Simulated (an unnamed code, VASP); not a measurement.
**RuCl: VASP beside the unnamed code**

Contents of INCAR:

```
SYSTEM = RuCl
ALGO     = Normal         ! electronic algorithm
EDIFF    = 1E-6           ! SCF threshold, eV
EDIFFG   = -0.04          ! ionic threshold
ENCUT    = 600            ! plane-wave cutoff, eV
GGA      = PE             ! functional
IBRION   = 2              ! ionic algorithm
ISIF     = 3              ! what is computed and relaxed
ISMEAR   = 0              ! smearing method
ISPIN    = 2              ! spin polarisation
LASPH    = .TRUE.         ! aspherical terms in the spheres
LCHARG   = .FALSE.        ! write CHGCAR
LMAXMIX  = 4              ! l up to which the mixer works
LORBIT   = 11             ! projections on sites
LREAL    = .FALSE.        ! projectors in reciprocal space
LWAVE    = .FALSE.        ! write WAVECAR
MAGMOM   = 1 0            ! initial moments
NELM     = 150            ! most SCF steps
NSW      = 90             ! ionic steps
PREC     = Accurate       ! precision mode
SIGMA    = 0.1            ! smearing width, eV
```

The input KPOINTS:

```
k-points
0
G
  6 6 6
  0 0 0
```

POSCAR

```
RuCl
1.0
    0.0000000000      2.8036949800      2.8036949800
    2.8036949800      0.0000000000      2.8036949800
    2.8036949800      2.8036949800      0.0000000000
Ru Cl
1 1
Direct
    0.0000000000      0.0000000000      0.0000000000
    0.5000000000      0.5000000000      0.5000000000
```

Input for the unnamed code:

```yaml
crystal:
  lattice:
    - [0.0, 2.80369498, 2.80369498]
    - [2.80369498, 0.0, 2.80369498]
    - [2.80369498, 2.80369498, 0.0]
  atoms:
    - { symbol: Ru, position: [0.0, 0.0, 0.0], spin: 1.0 }
    - { symbol: Cl, position: [0.5, 0.5, 0.5] }
basis:
  ecutwfc: 420
kpoints:
  mp_grid: { grid: [6, 6, 6] }
hamiltonian:
  xc: pbe
scf:
  occupations: { method: gaussian, width: 0.1 }
  lower_state_search: "off"
output:
  forces: true
  stress: true
  eigenvalues: true
  populations: true
magnetization:
  spin_polarized: true
relax:
  adjacent_minimum: "off"
  f_tol: 0.04
  max_steps: 70
  cell: { stress_tol: 0.4 }
```

Change from the starting cell: species swapped into the LuSb type (Fm-3m, No. 225).

Alike in both runs: task relaxation of cell and atoms; functional PBE; k mesh 6 × 6 × 6; occupations gaussian, width 0.1 eV; collinear spin.

|  | VASP | unnamed code |
| --- | --- | --- |
| version | VASP 6.6.1 | unnamed code |
| potentials or method | VASP PAW PBE potentials, release 64 (Ru_pv, Cl), cutoff 600 eV | scalar-relativistic, plane waves, PAW |
| valence electrons in the cell | 21 | 23 |

```tsv
	VASP	unnamed code	unnamed code less VASP
gap on the k mesh at the Fermi level, each at its own relaxed structure (eV)	none	none	-
net moment per atom (μB)	0.20	0.19	0.000
size of the moment on the site where the two differ most (μB)	0.38	0.35	-0.034
relaxed volume (Å³/atom)	15.91	15.88	-0.034
relaxed cell length with the largest relative difference (Å)	3.557	3.554	-0.0025
```

Site moments also hang on the region over which each program counts them. A gap of «none» marks a metal or a gap that the smearing closes. VASP's potentials hold 21 valence electrons a cell and the unnamed code's 23, so a difference there can come from the potentials and not from the codes.

Noted on VASP's run: the volume moved by over 15 %.

Run times:

- unnamed code: 17 s of wall time on 1 thread of an Intel Xeon Platinum 8259CL (Skylake/Cascade Lake), started by `dft run input.yaml --threads 1 --pin off --max-ram 2560MiB --backend cpu --events-out ev --progress --plain --runs-dir out`.

Each time is that of a single run on a host shared with other jobs, which can slow it. The unnamed code's time covers its whole relaxation, of 8 steps. The unnamed code was a development build. These times show the scale of the cost.
